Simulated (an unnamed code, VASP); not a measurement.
## One calculation of C, two programs

INCAR

```
SYSTEM = C
PREC = Accurate ; ENCUT = 600
EDIFF = 1E-6 ; ISMEAR = 0
SIGMA = 0.1 ; LREAL = .FALSE.
LASPH = .TRUE. ; NELM = 120
ALGO = Normal ; ISIF = 2
LWAVE = .FALSE. ; LCHARG = .FALSE.
GGA = PE ; IVDW = 12
NBANDS = 11 ; GGA_COMPAT = .FALSE.
```

Contents of KPOINTS:

```
Automatic mesh
0
G
  9 9 9
  0 0 0
```

The input POSCAR:

```
C
1.0
    1.2280263465      0.7090013417      3.3470108394
   -1.2280263465      0.7090013417      3.3470108394
    0.0000000000     -1.4180026834      3.3470108394
C
2
Direct
    0.1640000000      0.1640000000      0.1640000000
    0.8360000000      0.8360000000      0.8360000000
```

Input for the unnamed code:

```yaml
crystal:
  lattice:
    - [1.2280263465, 0.7090013417, 3.3470108394]
    - [-1.2280263465, 0.7090013417, 3.3470108394]
    - [0.0, -1.4180026834, 3.3470108394]
  atoms:
    - { symbol: C, position: [0.164, 0.164, 0.164] }
    - { symbol: C, position: [0.836, 0.836, 0.836] }
basis:
  ecutwfc: 420
kpoints:
  mp_grid: { grid: [9, 9, 9] }
hamiltonian:
  xc: pbe
  dispersion: d3bj
scf:
  occupations: { method: gaussian, width: 0.1 }
output:
  forces: true
  stress: true
  eigenvalues: true
```

Alike in both runs: task single point; functional PBE; dispersion D3(BJ); k mesh 9 × 9 × 9; occupations gaussian, width 0.1 eV; no spin polarisation.

```csv
,VASP,unnamed code
version,VASP 6.6.1,unnamed code
potentials or method,"VASP PAW PBE potentials, release 64 (C)","scalar-relativistic, plane waves, PAW"
plane-wave cutoff (eV),600,420
valence electrons in the cell,8,8
```

The unnamed code gave:

* gap on the k mesh at the Fermi level (eV): 0.75
* least direct gap on the mesh (eV): 0.75
* pressure (GPa): 3.1
* traceless stress, the component that is largest in VASP (GPa): -3.89
* rms of the force components (eV/Å): 0.486

Q: What did VASP give for the same quantities?

A: gap on the k mesh at the Fermi level (eV): 0.75; least direct gap on the mesh (eV): 0.75; pressure (GPa): 3.1; traceless stress, the component that is largest in VASP (GPa): -4.23; rms of the force components (eV/Å): 0.485.

Atom by atom the forces differ by 0.002 eV/Å (rms over components).

Run times:

- unnamed code: 0.97 s of wall time on 1 thread of an Arm Neoverse V1, started by `dft run input.yaml --threads 1 --pin off --max-ram 3072MiB --backend cpu --events-out ev --progress --plain --runs-dir out`.

Each run was timed once on a host shared with other jobs, which can slow it. A time includes anything else that the run computed. The unnamed code was a development build. These times show the scale of the cost.
